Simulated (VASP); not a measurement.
Write the native input for VASP 6.6.1 that does the following.

| Quantity | Value |
| --- | --- |
| Task | G0W0 quasiparticle levels |
| Functional | PBE |
| Potentials or basis | VASP PAW PBE potentials, release 64 (Ba_sv_GW, S_GW) |
| Cutoff | 500 eV |
| k mesh | 4 × 4 × 4 |
| Occupations | gaussian, width 0.01 eV |
| Spin | no spin polarisation |
| Dipole correction | no |
| GW scheme | G0W0 |
| GW iterations | 1 |
| Cutoff of the response function | 150 |
| Frequency points | 96 |
| Empty bands | 74 |
| Further INCAR settings | ALGO = EVGW0; EDIFF = 1e-08; NBANDS = 82 |

The system is BaS.

```
Ba S
1.0
     3.83376    0.00000    0.00000
     0.00000    3.83376    0.00000
     0.00000    0.00000    3.83376
Ba S
1 1
Direct
  0.00000 0.00000 0.00000
  0.50000 0.50000 0.50000
```

The input as run:

POSCAR

```
BaS
1.0
    3.8337582654      0.0000000000      0.0000000000
    0.0000000000      3.8337582654      0.0000000000
    0.0000000000      0.0000000000      3.8337582654
Ba S
1 1
Direct
    0.0000000000      0.0000000000      0.0000000000
    0.5000000000      0.5000000000      0.5000000000
```

INCAR.step1

```
SYSTEM = BaS
  ALGO = Normal
  EDIFF = 1E-8
  ENCUT = 500
  GGA = PE
  ISMEAR = 0
  LASPH = .TRUE.
  LCHARG = .FALSE.
  LREAL = .FALSE.
  LWAVE = .TRUE.
  NELM = 60
  PREC = Accurate
  SIGMA = 0.01
```

INCAR.step2

```
SYSTEM = BaS
  ALGO = Exact
  EDIFF = 1E-8
  ENCUT = 500
  GGA = PE
  ISMEAR = 0
  ISTART = 1
  LASPH = .TRUE.
  LCHARG = .FALSE.
  LOPTICS = .TRUE.
  LREAL = .FALSE.
  LWAVE = .TRUE.
  NBANDS = 82
  NELM = 1
  PREC = Accurate
  SIGMA = 0.01
```

INCAR.step3

```
SYSTEM = BaS
  ALGO = EVGW0
  EDIFF = 1E-8
  ENCUT = 500
  ENCUTGW = 150.0
  GGA = PE
  ISMEAR = 0
  ISTART = 1
  LASPH = .TRUE.
  LCHARG = .FALSE.
  LREAL = .FALSE.
  LWAVE = .FALSE.
  NBANDS = 82
  NBANDSGW = 16
  NELMGW = 1
  NOMEGA = 96
  OMEGAMAX = 20
  PREC = Accurate
  PRECFOCK = Fast
  SIGMA = 0.01
```

KPOINTS

```
k-points
0
G
  4 4 4
  0 0 0
```

Potentials or basis: VASP PAW PBE potentials, release 64 (Ba_sv_GW, S_GW).

Run with:

```bash
$ cat potpaw_PBE.64/Ba_sv_GW/POTCAR potpaw_PBE.64/S_GW/POTCAR > POTCAR
$ cp INCAR.step1 INCAR
$ mpirun -np 1 vasp_std > vasp.out
$ cp INCAR.step2 INCAR
$ mpirun -np 1 vasp_std > vasp.out
$ cp INCAR.step3 INCAR
$ mpirun -np 1 vasp_std > vasp.out
```

Results of the run:

```
Quasiparticle gap                                   : 2.56 eV
Least direct quasiparticle gap                      : 2.65 eV
Band gap of the starting levels on the mesh         : 1.55 eV
Least direct gap of the starting levels on the mesh : 1.63 eV
```

Caveat: the k points lie up to 0.41 Å⁻¹ apart; bands, screening cutoff and mesh are small and nothing is extrapolated, so the quasiparticle values aren't converged; the structure was generated, so it needn't be the stable form of BaS; spin-orbit coupling is left out, which moves the levels of the heavy elements.

Run time: 3.9 min on 1 thread of Intel(R) Xeon(R) Platinum 8259CL CPU @ 2.50GHz (Skylake/Cascade Lake) (shared host), peak memory 0.72 GiB.
